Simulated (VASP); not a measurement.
Runs of VASP 6.6.1 on Cd. The structure is that of space group Im-3m (No. 229), or close to it. The cells are those of the table. This isn't the form of Cd at room conditions, which is hcp.

```csv
task,level,potentials or basis,spin,cell,k mesh,cutoff (eV),smearing,gap on the mesh (eV),pressure (GPa)
relaxation of cell and atoms,PBE+D3(BJ),"VASP PAW PBE potentials, release 64 (Cd)",off,"relaxed from a = 3.091 Å, angles 109.5°, 1 atom",10 × 10 × 10,600,fermi-dirac 0.05 eV,none,0.0
single point,PBEsol,"VASP PAW PBE potentials, release 64 (Cd_sv_GW)","non-collinear, typed start","a = 3.131 Å, angles 109.5°, 1 atom",10 × 10 × 10,630,tetrahedron,none,-4.1
single point,"revpbe exchange, lda correlation","VASP PAW PBE potentials, release 64 (Cd)",off,"a = 2.962 Å, angles 109.5°, 1 atom","10 × 10 × 10, shifted",500,fermi-dirac 0.01 eV,none,20.9
single point,PBE+D3(BJ),"VASP PAW PBE potentials, release 64 (Cd)",off,"a = 3.053 Å, angles 109.5°, 1 atom",10 × 10 × 10,520,fermi-dirac 0.05 eV,none,(a)
single point,PBE+D4,"VASP PAW PBE potentials, release 64 (Cd)",off,"a = 3.053 Å, angles 109.5°, 1 atom",10 × 10 × 10,520,fermi-dirac 0.05 eV,none,0.4
```

Task: Fill in the values left out.

Result: (a) -0.1.

Caveats: the PAW data sets were made with another functional, which shifts forces and pressure a little (at least some runs); the cell stands under tension (at least some runs); tetrahedron occupations give inexact forces and stress in metals (at least some runs); the cell stands under pressure (at least some runs); three body term missing (at least some runs).

A k mesh can miss the band edges, and the runs leave out spin-orbit coupling on Cd.

A gap of «none» marks levels without a gap at the run's occupations.

The runs don't all hold the same shells in valence.

Time and hardware: 5 timed runs behind this took 5.1 s to 5.9 min of wall time each (median 18 s), on one MPI rank of various Intel Xeon processors. Among them: PBE+D3(BJ) single point, 5.1 s; PBE+D4 single point, 5.3 s; PBE+D3(BJ) cell relaxation, 18 s; PBEsol single point, 5.9 min. Launch command of the longest: `mpirun -np 1 vasp_ncl > vasp.out`. This isn't a like-for-like benchmark. The hosts were shared, so the times are rough.
